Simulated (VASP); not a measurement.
# GaN (P6_3mc) in VASP: single point with PBE

Aim: the single point of GaN with PBE.

All numbers are computed with VASP 6.6.1; they aren't measurements. Logs are shortened: lines on timing, memory, paths and dates and some standing lists are left out, and cuts for length are marked.

## 1. The cell of the first run

The structure is hexagonal, space group P6_3mc (No. 186). The conventional cell has a = 3.218 Å, b = 3.218 Å, c = 5.242 Å, α = 90.00°, β = 90.00°, γ = 120.00°. Within 2.6 Å of Ga (site symmetry 3m) lie 4 N at 1.97 Å. Within 2.6 Å of N (site symmetry 3m) lie 4 Ga at 1.97 Å.

## 2. Single point, PBE

POSCAR reads:

```
GaN
1.0
    3.2183823741      0.0000000000      0.0000000000
   -1.6091911870      2.7872008950      0.0000000000
    0.0000000000      0.0000000000      5.2418447512
Ga N
2 2
Direct
    0.3333333333      0.6666666667     -0.0008827006
    0.6666666667      0.3333333333      0.4991172994
    0.3333333333      0.6666666667      0.3758827006
    0.6666666667      0.3333333333      0.8758827006
```

INCAR.step1 reads:

```
PREC = Accurate ; ENCUT = 520
EDIFF = 1E-6 ; ISMEAR = 0
SIGMA = 0.01 ; LREAL = False
LASPH = True ; NELM = 120
ALGO = Normal ; ISIF = 2
LWAVE = False ; LCHARG = True
GGA = PE ; NBANDS = 26
GGA_COMPAT = False ; NEDOS = 2001
LORBIT = 11
```

KPOINTS.step1 reads:

```
regular mesh
0
Gamma
  8 8 4
```

INCAR.step2 reads:

```
PREC = Accurate ; ENCUT = 520
EDIFF = 1E-6 ; ISMEAR = -5
SIGMA = 0.01 ; LREAL = False
LASPH = True ; NELM = 120
ALGO = Normal ; ISIF = 2
LWAVE = False ; LCHARG = False
GGA = PE ; LORBIT = 10
NEDOS = 2001 ; ICHARG = 11
GGA_COMPAT = False
```

KPOINTS.step2 reads:

```
regular mesh
0
Gamma
  12 12 6
```

Potentials or basis: VASP PAW PBE potentials, release 64 (Ga_d, N).

The run is started by

```sh
> cat potpaw_PBE.64/Ga_d/POTCAR potpaw_PBE.64/N/POTCAR > POTCAR
> cp INCAR.step1 INCAR
> cp KPOINTS.step1 KPOINTS
> mpirun -np 1 vasp_std > vasp.out
> cp INCAR.step2 INCAR
> cp KPOINTS.step2 KPOINTS
> mpirun -np 1 vasp_std > vasp.out
```

OUTCAR:

```text
PREC = Accurate
   ENCUT = 520
   EDIFF = 1E-6
   ISMEAR = -5
   LREAL = False
   LASPH = True
   NELM = 120
   ISIF = 2
   GGA = PE
   LORBIT = 10
   ICHARG = 11

 ion  position               nearest neighbor table
   1  0.333  0.667  0.999-   4 1.97   4 1.97   4 1.97   3 1.97
   2  0.667  0.333  0.499-   3 1.97   3 1.97   3 1.97   4 1.97
   3  0.333  0.667  0.376-   2 1.97   2 1.97   2 1.97   1 1.97
   4  0.667  0.333  0.876-   1 1.97   1 1.97   1 1.97   2 1.97

  LATTYP: Found a hexagonal cell.
 ALAT       =     3.2183823741
 C/A-ratio  =     1.6287203141

  Lattice vectors:

 A1 = (   3.2183823741,   0.0000000000,   0.0000000000)
 A2 = (  -1.6091911870,   2.7872008950,   0.0000000000)
 A3 = (   0.0000000000,   0.0000000000,   5.2418447512)

Analysis of symmetry for initial positions (statically):
=====================================================================
 Subroutine PRICEL returns:
 Original cell was already a primitive cell.

 Routine SETGRP: Setting up the symmetry group for a
 hexagonal supercell.

 Subroutine GETGRP returns: Found 12 space group operations
 (whereof  6 operations were pure point group operations)
 out of a pool of 24 trial point group operations.

The static configuration has the point symmetry C_3v.
 The point group associated with its full space group is C_6v.

Analysis of symmetry for dynamics (positions and initial velocities):
=====================================================================
 Subroutine PRICEL returns:
 Original cell was already a primitive cell.

 Routine SETGRP: Setting up the symmetry group for a
 hexagonal supercell.

 Subroutine GETGRP returns: Found 12 space group operations
 (whereof  6 operations were pure point group operations)
 out of a pool of 24 trial point group operations.

The dynamic configuration has the point symmetry C_3v.
 The point group associated with its full space group is C_6v.

 Subroutine INISYM returns: Found 12 space group operations
 (whereof  6 operations are pure point group operations),
 and found     1 'primitive' translations

----------------------------------------------------------------------------------------

                                     Primitive cell

  volume of cell :      47.0208

  direct lattice vectors                    reciprocal lattice vectors
     3.218382374  0.000000000  0.000000000     0.310715100  0.179391446  0.000000000
    -1.609191187  2.787200895  0.000000000     0.000000000  0.358782893  0.000000000
     0.000000000  0.000000000  5.241844751     0.000000000  0.000000000  0.190772533

  length of vectors
     3.218382374  3.218382374  5.241844751     0.358782893  0.358782893  0.190772533

  position of ions in fractional coordinates (direct lattice)
     0.333333333  0.666666667  0.999117299
     0.666666667  0.333333333  0.499117299
     0.333333333  0.666666667  0.375882701
     0.666666667  0.333333333  0.875882701

  ion indices of the primitive-cell ions
   primitive index   ion index
                 1           1
                 2           2
                 3           3
                 4           4

----------------------------------------------------------------------------------------

 KPOINTS: regular mesh

Automatic generation of k-mesh.
 Grid dimensions read from file:
 generate k-points for:   12   12    6

 Generating k-lattice:

  Cartesian coordinates                     Fractional coordinates (reciprocal lattice)
     0.025892925  0.014949287  0.000000000     0.083333333  0.000000000  0.000000000
     0.000000000  0.029898574  0.000000000     0.000000000  0.083333333  0.000000000
     0.000000000  0.000000000  0.031795422     0.000000000  0.000000000  0.166666667

  Length of vectors
     0.029898574  0.029898574  0.031795422

  Shift w.r.t. Gamma in fractional coordinates (k-lattice)
     0.000000000  0.000000000  0.000000000

 TETIRR: Found    879 inequivalent tetrahedra from     5184

 Subroutine IBZKPT returns following result:
 ===========================================

 Found     76 irreducible k-points:

 Following reciprocal coordinates:
            Coordinates               Weight
  0.000000  0.000000  0.000000      1.000000
  0.083333 -0.000000  0.000000      6.000000
  0.166667 -0.000000  0.000000      6.000000
  0.250000 -0.000000  0.000000      6.000000
  0.333333 -0.000000  0.000000      6.000000
  0.416667 -0.000000  0.000000      6.000000
[... 16 lines left out ...]
  0.250000 -0.000000  0.166667     12.000000
  0.333333 -0.000000  0.166667     12.000000
 [... further k-points ...]
   k-points           NKPTS =     76   k-points in BZ     NKDIM =     76   number of bands    NBANDS=     22
   number of dos      NEDOS =   2001   number of ions     NIONS =      4
   total plane-waves  NPLWV =  23040
   dimension x,y,z NGX =    24 NGY =   24 NGZ =   40
   dimension x,y,z NGXF=    48 NGYF=   48 NGZF=   80
   ions per type =               2   2
   NGX,Y,Z   is equivalent  to a cutoff of  12.40, 12.40, 12.69 a.u.
   NGXF,Y,Z  is equivalent  to a cutoff of  24.79, 24.79, 25.37 a.u.
 SYSTEM =  unknown system
   PREC   = accura    normal or accurate (medium, high low for compatibility)
   ISTART =      0    job   : 0-new  1-cont  2-samecut
   ICHARG =     11    charge: 1-file 2-atom 10-const
   ISPIN  =      1    spin polarized calculation?
   LNONCOLLINEAR =      F non collinear calculations
   LSORBIT =      F    spin-orbit coupling
   LASPH  =      T    aspherical Exc in radial PAW
   ENCUT  =  520.0 eV  38.22 Ry    6.18 a.u.   5.98  5.98  9.75*2*pi/ulx,y,z
   NELM   =    120;   NELMIN=  2; NELMDL=  0     # of ELM steps
   EDIFF  = 0.1E-05   stopping-criterion for ELM
   LREAL  =      F    real-space projection
   EDIFFG = 0.1E-04   stopping-criterion for IOM
   NSW    =      0    number of steps for IOM
   IBRION =     -1    ionic relax: 0-MD 1-quasi-New 2-CG
   NFREE  =      0    steps in history (QN), initial steepest desc. (CG)
   ISIF   =      2    stress and relaxation
   ISYM   =      2    0-nonsym 1-usesym 2-fastsym
   POTIM  = 0.5000    time-step for ionic-motion
   TEBEG  =    0.0;   TEEND  =   0.0 temperature during run
   PSTRESS=    0.0 pullay stress
   NELECT =      36.0000    total number of electrons
   NUPDOWN=      -1.0000    fix difference up-down
   EMIN   =  10.00;   EMAX   =-10.00  energy-range for DOS
   EFERMI =   0.00;   METHOD = LEGACY
   ISMEAR =    -5;   SIGMA  =   0.01  broadening in eV -4-tet -1-fermi 0-gaus
   EFERMI_NEDOS =   21; number of points for ismear=-14 and -15
   IALGO  =     38    algorithm
   IMIX   =      4    mixing-type and parameters
     AMIX     =   0.40;   BMIX     =  1.00
     AMIX_MAG =   1.60;   BMIX_MAG =  1.00
  volume/ion in A,a.u.               =      11.76        79.33
  Fermi-wavevector in a.u.,A,eV,Ry     =   1.497657  2.830161 30.517540  2.242976
  Thomas-Fermi vector in A             =   2.609517
   LORBIT       =     10    0 simple, 1 ext, 2 COOP (PROOUT), +10 PAW based schemes
   GGA     = PE    functional components
   LHFCALC =     F    Hartree Fock is set to
   AEXX    =    0.0000 exact exchange contribution
   IVDW    =     0    specifies the selected vdW correction
   LEPSILON=     F    determine dielectric tensor
   LRPA    =     F    only Hartree local field effects (RPA)
 non-spin polarized calculation
 Fermi weights with tetrahedron method with Bloechl corrections
  energy-cutoff  :      520.00
  volume of cell :       47.02
 maximum number of plane-waves:      1290
 NGX is ok and might be reduce to    24

 number of electron      35.9999957 magnetization

 Free energy of the ion-electron system (eV)
  ---------------------------------------------------
  ext. energy  EPLUGINS =         0.00000000
  ---------------------------------------------------
  free energy    TOTEN  =       -24.32482913 eV

  energy without entropy =      -24.32482913  energy(sigma->0) =      -24.32482913

 E-fermi :   5.0165     XC(G=0): -11.5163

 val. band max:        5.0109294214   @ k =   0.0000   0.0000   0.0000
 cond. band min:       6.7279097780   @ k =   0.0000   0.0000   0.0000
 fundamental gap:      1.7169803565
 Fermi energy:         5.0165322244

 k-point     1 :       0.0000    0.0000    0.0000
  band No.  band energies     occupation
      1     -10.7274      2.00000
      2      -9.9016      2.00000
      3      -8.4099      2.00000
      4      -8.3953      2.00000
      5      -8.3953      2.00000
      6      -8.3390      2.00000
[... 14 lines left out ...]
     21      14.0382      0.00000
     22      14.7332      0.00000

 k-point     2 :       0.0833   -0.0000    0.0000
  band No.  band energies     occupation
      1     -10.6629      2.00000
      2      -9.8858      2.00000
      3      -8.4040      2.00000
      4      -8.3860      2.00000
      5      -8.3717      2.00000
      6      -8.3318      2.00000
[... 14 lines left out ...]
     21      13.8642      0.00000
     22      14.2511      0.00000

 k-point     3 :       0.1667   -0.0000    0.0000
  band No.  band energies     occupation
      1     -10.4887      2.00000
      2      -9.8473      2.00000
      3      -8.3816      2.00000
      4      -8.3634      2.00000
      5      -8.3177      2.00000
      6      -8.2922      2.00000
[... 14 lines left out ...]
     21      13.0372      0.00000
     22      13.7962      0.00000
[... 476 lines left out ...]
 k-point    23 :       0.2500   -0.0000    0.1667
  band No.  band energies     occupation
      1     -10.2116      2.00000
      2      -9.8149      2.00000
      3      -8.3584      2.00000
      4      -8.3350      2.00000
      5      -8.2909      2.00000
      6      -8.2524      2.00000
[... 14 lines left out ...]
     21      12.2212      0.00000
     22      13.2086      0.00000

 k-point    24 :       0.3333   -0.0000    0.1667
  band No.  band energies     occupation
      1     -10.0291      2.00000
      2      -9.7788      2.00000
      3      -8.3493      2.00000
      4      -8.3201      2.00000
      5      -8.2657      2.00000
      6      -8.2083      2.00000
[... 14 lines left out ...]
     21      11.8991      0.00000
     22      13.0781      0.00000

 [... further k-points ...]

------------------------ aborting loop because EDIFF is reached ----------------------------------------

  FORCE on cell =-STRESS in cart. coord.  units (eV):
  Direction    XX          YY          ZZ          XY          YZ          ZX
  --------------------------------------------------------------------------------------
  -------------------------------------------------------------------------------------
  Total       -0.2264076     -0.2264076     -0.1876993     -0.0000000      0.0000000      0.0000000
  in kB       -7.7145662     -7.7145662     -6.3956268     -0.0000000      0.0000000      0.0000000
  external PRESSURE =      -7.2749197 kB  Pullay stress =       0.0000000 kB

 VOLUME and BASIS-vectors are now :
 -----------------------------------------------------------------------------
  energy-cutoff  :      520.00
  volume of cell :       47.02
      direct lattice vectors                 reciprocal lattice vectors
     3.218382374  0.000000000  0.000000000     0.310715100  0.179391446  0.000000000
    -1.609191187  2.787200895  0.000000000     0.000000000  0.358782893  0.000000000
     0.000000000  0.000000000  5.241844751     0.000000000  0.000000000  0.190772533

 POSITION                                       TOTAL-FORCE (eV/Angst)
 -----------------------------------------------------------------------------------
     -0.00000      1.85813      5.23722         0.000000      0.000000     -0.000686
      1.60919      0.92907      2.61630        -0.000000     -0.000000     -0.000686
     -0.00000      1.85813      1.97032         0.000000      0.000000      0.000686
      1.60919      0.92907      4.59124         0.000000      0.000000      0.000686
 -----------------------------------------------------------------------------------
    total drift:                               -0.000001     -0.000001     -0.000376

  FREE ENERGIE OF THE ION-ELECTRON SYSTEM (eV)
  ---------------------------------------------------
  free  energy   TOTEN  =       -24.3248291318 eV

  energy  without entropy=      -24.3248291318  energy(sigma->0) =      -24.32482913

 total charge

# of ion       s       p       d       tot
------------------------------------------
    1        0.783   0.864  10.162  11.809
    2        0.783   0.864  10.162  11.809
    3        1.225   2.499   0.000   3.724
    4        1.225   2.499   0.000   3.724
--------------------------------------------------
tot          4.017   6.726  20.325  31.068
```

Run time: 34 s. Hardware: 1 thread of Intel Xeon 8481C, shared host; peak memory 0.2 GiB.

Results:

```yaml
Valence_electrons_inside_the_program's_atomic_spheres: Ga 11.81; N 3.72
```
